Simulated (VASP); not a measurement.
# Al2O3 (R3m) in VASP: notebook, part 2 of 2

VASP 6.6.1. The steps go on from the part before.

## Step 3: Single point, LDA

This run uses another cell than the first one, of 9.00 Å³/atom.

Contents of INCAR:

```
  PREC = Accurate
  ENCUT = 600
  EDIFF = 1E-6
  ISMEAR = 0
  SIGMA = 0.01
  LREAL = False
  LASPH = True
  NELM = 120
  ALGO = Normal
  ISIF = 2
  LWAVE = False
  LCHARG = False
  NBANDS = 20
  GGA_COMPAT = False
```

Contents of KPOINTS:

```
regular mesh
0
Gamma
  7 7 7
```

Contents of POSCAR:

```
Al2O3
1.0
    1.5008400000      0.8665100000      5.7667100000
   -1.5008400000      0.8665100000      5.7667100000
    0.0000000000     -1.7330200000      5.7667100000
Al O
2 3
Direct
    0.8070600000      0.8070600000      0.8070600000
    0.3067400000      0.3067400000      0.3067400000
    0.9718300000      0.9718300000      0.9718300000
    0.4178800000      0.4178800000      0.4178800000
    0.1934900000      0.1934900000      0.1934900000
```

Potentials or basis: VASP PAW LDA potentials, release 64 (Al, O).

On the command line:

```sh
$ cat potpaw_LDA.64/Al/POTCAR potpaw_LDA.64/O/POTCAR > POTCAR
$ mpirun -np 1 vasp_std > vasp.out
```

OUTCAR:

```text
PREC = Accurate
   ENCUT = 600
   EDIFF = 1E-6
   ISMEAR = 0
   LREAL = False
   LASPH = True
   NELM = 120
   ISIF = 2

 ion  position               nearest neighbor table
   1  0.807  0.807  0.807-   5 1.96   5 1.96   5 1.96   4 1.98   4 1.98   4 1.98   2 3.36   2 3.36
                             2 3.36
   2  0.307  0.307  0.307-   3 1.73   3 1.73   3 1.73   4 1.92   5 1.96   1 3.36   1 3.36   1 3.36

   3  0.972  0.972  0.972-   2 1.73   2 1.73   2 1.73
   4  0.418  0.418  0.418-   2 1.92   1 1.98   1 1.98   1 1.98
   5  0.193  0.193  0.193-   2 1.96   1 1.96   1 1.96   1 1.96

  LATTYP: Found a trigonal (rhomboedric) cell.
 ALAT       =     6.0214869019
 COS(alpha) =     0.8757514596

  Lattice vectors:

 A1 = (   1.5008400000,   0.8665100000,   5.7667100000)
 A2 = (  -1.5008400000,   0.8665100000,   5.7667100000)
 A3 = (   0.0000000000,  -1.7330200000,   5.7667100000)

Analysis of symmetry for initial positions (statically):
=====================================================================
 Subroutine PRICEL returns:
 Original cell was already a primitive cell.
[... 177 lines left out ...]

 val. band max:        6.0250463910   @ k =   0.0000   0.0000   0.0000
 cond. band min:      10.2460738401   @ k =   0.0000   0.0000   0.0000
 fundamental gap:      4.2210274491
 Fermi energy:         6.1022236796

 k-point     1 :       0.0000    0.0000    0.0000
  band No.  band energies     occupation
      1     -13.5922      2.00000
      2     -11.7863      2.00000
      3     -10.6155      2.00000
      4       0.9586      2.00000
      5       1.5130      2.00000
      6       2.1164      2.00000
[... 541 lines left out ...]
     19      19.8520      0.00000
     20      20.0408      0.00000

 [... further k-points ...]

------------------------ aborting loop because EDIFF is reached ----------------------------------------

  FORCE on cell =-STRESS in cart. coord.  units (eV):
  Direction    XX          YY          ZZ          XY          YZ          ZX
  --------------------------------------------------------------------------------------
  -------------------------------------------------------------------------------------
  Total       -0.8211638     -0.8211631     -1.2063681      0.0000000      0.0000000      0.0000000
  in kB      -29.2383616    -29.2383361    -42.9539491      0.0000000      0.0000000      0.0000000
  external PRESSURE =     -33.8102156 kB  Pullay stress =       0.0000000 kB

 VOLUME and BASIS-vectors are now :
 -----------------------------------------------------------------------------
  energy-cutoff  :      600.00
  volume of cell :       45.00
      direct lattice vectors                 reciprocal lattice vectors
     1.500840000  0.866510000  5.766710000     0.333146771  0.192342462  0.057803034
    -1.500840000  0.866510000  5.766710000    -0.333146771  0.192342462  0.057803034
     0.000000000 -1.733020000  5.766710000     0.000000000 -0.384684924  0.057803034

 POSITION                                       TOTAL-FORCE (eV/Angst)
 -----------------------------------------------------------------------------------
      0.00000      0.00000     13.96224         0.000000     -0.000000     -0.020058
      0.00000      0.00000      5.30664         0.000000      0.000000      0.002250
      0.00000      0.00000     16.81279         0.000000     -0.000000     -0.002369
      0.00000      0.00000      7.22938         0.000000      0.000000      0.012992
      0.00000      0.00000      3.34740         0.000000     -0.000000      0.007185
 -----------------------------------------------------------------------------------
    total drift:                               -0.000000     -0.000050     -0.000115

  FREE ENERGIE OF THE ION-ELECTRON SYSTEM (eV)
  ---------------------------------------------------
  free  energy   TOTEN  =       -40.9704701493 eV

  energy  without entropy=      -40.9704701493  energy(sigma->0) =      -40.97047015
```

It took 3.4 min on 1 thread of Intel Xeon 8259CL, shared host; peak memory 0.25 GiB.

Results:

```yaml
Free_energy: -40.9705 eV
Pressure: -3.4 GPa
Largest_force: 0.020 eV/Å
Band_gap_on_the_k_mesh: 4.22 eV
```

Forces on the atoms (eV/Å):
```
Al   0.000  0.000 -0.020
Al   0.000  0.000  0.002
O    0.000  0.000 -0.002
O    0.000  0.000  0.013
O    0.000  0.000  0.007
```

Caveat: the cell stands under tension; an odd mesh through Γ misses points on the zone boundary, where band edges can lie.

## Step 4: Single point, LDA

This run uses another cell than the first one, of 9.22 Å³/atom.

Contents of INCAR:

```
SYSTEM = Al2O3
  PREC = Accurate
  ENCUT = 600
  EDIFF = 1E-6
  ISMEAR = 0
  SIGMA = 0.01
  LREAL = .False.
  LASPH = .True.
  NELM = 120
  ALGO = Normal
  ISIF = 2
  LWAVE = .False.
  LCHARG = .False.
  NBANDS = 20
  GGA_COMPAT = .False.
```

Contents of KPOINTS:

```
Automatic mesh
0
Gamma
  7 7 7
  0 0 0
```

POSCAR: that of step 3 with these lines changed.

```diff
@@ -2,5 +2,5 @@
 1.0
-    1.5008400000      0.8665100000      5.7667100000
-   -1.5008400000      0.8665100000      5.7667100000
-    0.0000000000     -1.7330200000      5.7667100000
+    1.5132441989      0.8736715644      5.8143709217
+   -1.5132441989      0.8736715644      5.8143709217
+    0.0000000000     -1.7473431289      5.8143709217
 Al O
```

On the command line:

```sh
$ cat potpaw_LDA.64/Al/POTCAR potpaw_LDA.64/O/POTCAR > POTCAR
$ mpirun -np 1 vasp_std > vasp.out
```

Run time: 4.6 min. Hardware: 1 thread of Intel Xeon 8259CL, shared host; peak memory 0.28 GiB.

The run converged. Its results:

```
Free energy            : -40.9315 eV
Pressure               : -8.7 GPa
Largest force          : 0.055 eV/Å
Band gap on the k mesh : 4.00 eV
```

Forces on the atoms (eV/Å):
```
Al   0.000  0.000 -0.012
Al   0.000  0.000  0.011
O    0.000  0.000  0.002
O    0.000  0.000  0.055
O    0.000  0.000 -0.055
```

Stress tensor (GPa, compression positive):
```
-8.61  0.00  0.00
 0.00 -8.61  0.00
 0.00  0.00 -8.92
```

Levels at points of the mesh, in eV from the valence-band top:
| k point | band 8 | band 9 | band 10 | band 11 | band 12 | band 13 | band 14 | band 15 | band 16 | band 17 |
| --- | --- | --- | --- | --- | --- | --- | --- | --- | --- | --- |
| (0.00, 0.00, 0.00) | -1.86 | -1.86 | -1.00 | -1.00 | 0.00 | 4.00 | 7.35 | 7.50 | 12.03 | 12.03 |

Caveat: the cell stands under tension; an odd mesh through Γ misses points on the zone boundary, where band edges can lie.

## Step 5: Overview

```csv
cell,gap on the mesh (eV),pressure (GPa),largest force (eV/Å)
"a = 5.971 Å, angles 28.9°, 5 atoms",4.45,2.7,0.08
"a = 6.021 Å, angles 28.9°, 5 atoms",4.22,-3.4,0.02
"a = 6.071 Å, angles 28.9°, 5 atoms",4.00,-8.7,0.06
```

Alike in all rows: task single point; level LDA; potentials or basis VASP PAW LDA potentials, release 64 (Al, O); no spin polarisation; k mesh 7 × 7 × 7; cutoff (eV) 600; smearing gaussian 0.01 eV.

Caveats: an odd mesh through Γ misses points on the zone boundary, where band edges can lie; the cell stands under tension (at least some runs).

Absolute energies hang on the potentials; compare differences alone.
